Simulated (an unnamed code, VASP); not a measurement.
# Rh in VASP and in the unnamed code

File INCAR:

```
SYSTEM = Rh
ALGO     = Fast           ! electronic algorithm
EDIFF    = 1E-7           ! SCF threshold, eV
ENCUT    = 520            ! plane-wave cutoff, eV
ISIF     = 2              ! what is computed and relaxed
ISMEAR   = 0              ! smearing method
LASPH    = .TRUE.         ! aspherical terms in the spheres
LCHARG   = .FALSE.        ! write CHGCAR
LREAL    = .FALSE.        ! projectors in reciprocal space
LWAVE    = .FALSE.        ! write WAVECAR
NBANDS   = 38             ! bands
NELM     = 80             ! most SCF steps
PREC     = Accurate       ! precision mode
SIGMA    = 0.15           ! smearing width, eV
```

File KPOINTS:

```
k-points
0
G
  18 18 6
  0 0 0
```

POSCAR

```
Rh
1.0
    2.7058856532      0.0000000000      0.0000000000
   -1.3529428266      2.0060020565      0.0000000000
    0.0000000000      0.0000000000      9.6202383977
Rh
4
Direct
    0.0000000000      0.0000000000      0.0000000000
    0.3333333333      0.6666666667      0.2500000000
    0.0000000000      0.0000000000      0.5000000000
    0.6666666667      0.3333333333      0.7500000000
```

Input for the unnamed code:

```yaml
crystal:
  lattice:
    - [2.7058856532, 0.0, 0.0]
    - [-1.3529428266, 2.0060020565, 0.0]
    - [0.0, 0.0, 9.6202383977]
  atoms:
    - { symbol: Rh, position: [0.0, 0.0, 0.0] }
    - { symbol: Rh, position: [0.3333333333, 0.6666666667, 0.25] }
    - { symbol: Rh, position: [0.0, 0.0, 0.5] }
    - { symbol: Rh, position: [0.6666666667, 0.3333333333, 0.75] }
basis:
  ecutwfc: 420
kpoints:
  mp_grid: { grid: [18, 18, 6] }
hamiltonian:
  xc: lda
  pseudopotentials: { kind: paw, paw: { folder: soft_1 } }
scf:
  occupations: { method: gaussian, width: 0.15 }
output:
  forces: true
  stress: true
  eigenvalues: true
```

Change from the starting cell: strain +e along x and -e along y +0.0733, strain +e along z and -e/2 along x and y +0.1100.

Alike in both runs: task single point; functional LDA; k mesh 18 × 18 × 6; occupations gaussian, width 0.15 eV; no spin polarisation.

|  | VASP | unnamed code |
| --- | --- | --- |
| version | VASP 6.6.1 | unnamed code |
| potentials or method | VASP PAW LDA potentials, release 64 (Rh_pv), cutoff 520 eV | scalar-relativistic, plane waves, PAW |
| valence electrons in the cell | 60 | 68 |

```tsv
	VASP	unnamed code	unnamed code less VASP
gap on the k mesh at the Fermi level (eV)	none	none	-
pressure (GPa)	23.9	22.9	-1.02
traceless stress, the component that is largest in VASP (GPa)	56.19	55.97	-0.220
rms of the force components (eV/Å)	0.056	0.055	-0.0017
```

LDA's correlation is that of Perdew and Zunger in VASP and of Perdew and Wang (1992) in the unnamed code. Atom by atom the forces differ by 0.002 eV/Å (rms over components). A gap of «none» marks a metal or a gap that the smearing closes. VASP's potentials hold 60 valence electrons a cell and the unnamed code's 68, so a difference there can come from the potentials and not from the codes.

Run times:

- unnamed code: 34 s of wall time on 2 threads of an Arm Neoverse N1, started by `dft run input.yaml --threads 2 --pin off --max-ram 4096MiB --backend cpu --events-out ev --progress --plain --runs-dir out`.

Each time is that of a single run on a host shared with other jobs, which can slow it. A run may also have computed things that aren't shown. The unnamed code was a development build.
